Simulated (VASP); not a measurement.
Here is a VASP 6.6.1 calculation.

File INCAR:

```
PREC = Accurate
ENCUT = 600
EDIFF = 1E-6
ISMEAR = -1
SIGMA = 0.05
LREAL = F
LASPH = T
NELM = 120
ALGO = Normal
ISIF = 2
LWAVE = F
LCHARG = T
GGA = PE
LELF = T
LVHAR = T
NBANDS = 15
GGA_COMPAT = F
```

File KPOINTS:

```
regular mesh
0
Gamma
  15 15 15
```

File POSCAR:

```
YN
1.0
    0.0000000000      2.4526670740      2.4526670740
    2.4526670740      0.0000000000      2.4526670740
    2.4526670740      2.4526670740      0.0000000000
Y N
1 1
Direct
    0.0000000000      0.0000000000      0.0000000000
    0.5000000000      0.5000000000      0.5000000000
```

Potentials or basis: VASP PAW PBE potentials, release 64 (Y_sv, N).

Command:

```sh
$ cat potpaw_PBE.64/Y_sv/POTCAR potpaw_PBE.64/N/POTCAR > POTCAR
$ mpirun -np 1 vasp_std > vasp.out
```

Question: What does it give for the band gap on the k mesh?

Answer: 0.23 eV, indirect (least direct gap 0.63 eV).

Question: What does it give for the pressure?

Answer: -0.2 GPa.

A k mesh can miss the band edges.

Cost: the PBE single point behind this (2 atoms in its input) took 38 s of wall time on one MPI rank of AMD EPYC 9R45 (Zen 5). The host was shared with other jobs.
